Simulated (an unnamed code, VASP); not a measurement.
Two plane-wave programs on In4Sb3As

File INCAR:

```
PREC = Accurate
ENCUT = 600
EDIFF = 1E-7
ISMEAR = 0
SIGMA = 0.1
LREAL = False
LASPH = True
NELM = 100
ALGO = Fast
ISIF = 3
LWAVE = False
LCHARG = False
GGA = PE
IBRION = 2
NSW = 100
EDIFFG = -0.01
```

Contents of KPOINTS:

```
regular mesh
0
Gamma
  8 8 4
```

POSCAR

```
In4Sb3As
1.0
    4.6413502786      0.0000000000      0.0000000000
    0.0000000000      4.6413502786      0.0000000000
    0.0000000000      0.0000000000     12.8930099088
In Sb As
4 3 1
Direct
    0.5000000000      0.0000000000      0.8874991139
    0.0000000000      0.5000000000      0.1125008861
    0.5000000000      0.0000000000      0.3706279498
    0.0000000000      0.5000000000      0.6293720502
    0.0000000000      0.0000000000      0.2416879236
    0.5000000000      0.5000000000      0.5000000000
    0.0000000000      0.0000000000      0.7583120764
    0.5000000000      0.5000000000      0.0000000000
```

Input for the unnamed code:

```yaml
crystal:
  lattice:
    - [4.6413502786, 0.0, 0.0]
    - [0.0, 4.6413502786, 0.0]
    - [0.0, 0.0, 12.8930099088]
  atoms:
    - { symbol: In, position: [0.5, 0.0, 0.8874991139] }
    - { symbol: In, position: [0.0, 0.5, 0.1125008861] }
    - { symbol: In, position: [0.5, 0.0, 0.3706279498] }
    - { symbol: In, position: [0.0, 0.5, 0.6293720502] }
    - { symbol: Sb, position: [0.0, 0.0, 0.2416879236] }
    - { symbol: Sb, position: [0.5, 0.5, 0.5] }
    - { symbol: Sb, position: [0.0, 0.0, 0.7583120764] }
    - { symbol: As, position: [0.5, 0.5, 0.0] }
basis:
  ecutwfc: 420
kpoints:
  mp_grid: { grid: [8, 8, 4] }
hamiltonian:
  xc: pbe
scf:
  occupations: { method: gaussian, width: 0.1 }
output:
  forces: true
  stress: true
  eigenvalues: true
  write_density: true
  write_potential: true
  elf: true
  volumetric_format: npy
relax:
  adjacent_minimum: "off"
  f_tol: 0.01
  max_steps: 80
  cell: { stress_tol: 0.05 }
```

Alike in both runs: task relaxation of cell and atoms; functional PBE; k mesh 8 × 8 × 4; occupations gaussian, width 0.1 eV; no spin polarisation.

```csv
,VASP,unnamed code
version,VASP 6.6.1,unnamed code
potentials or method,"VASP PAW PBE potentials, release 64 (In_d, Sb, As)","scalar-relativistic, plane waves, PAW"
plane-wave cutoff (eV),600,420
valence electrons in the cell,72,112
```

The unnamed code gave:

* gap on the k mesh at the Fermi level, each at its own relaxed structure (eV): none
* relaxed volume (Å³/atom): 34.71
* relaxed length of the cell vector where the two differ most in proportion (Å): 13.030

Which values does VASP return?

gap on the k mesh at the Fermi level, each at its own relaxed structure (eV): none; relaxed volume (Å³/atom): 34.72; relaxed length of the cell vector where the two differ most in proportion (Å): 13.032.

A gap of «none» marks a metal or a gap that the smearing closes. VASP's potentials hold 72 valence electrons a cell and the unnamed code's 112, so a difference there can come from the potentials and not from the codes.

Spin-orbit coupling is off throughout.

Time and hardware:

|  | unnamed code | VASP |
| --- | --- | --- |
| wall time | 6.9 min | not given |
| run on | 1 thread | 1 core |
| processor | Arm Neoverse V2 | virtual AMD Turin |
| launch command | `dft run input.yaml --threads 1 --pin off --max-ram 2560MiB --backend cpu --events-out ev --progress --plain --runs-dir out` | `mpirun -np 1 vasp_std > vasp.out` |

Each time is that of a single run on a shared host, so it is rough. The unnamed code's time covers its whole relaxation, of 5 steps. The unnamed code was a development build. These times show the scale of the cost.
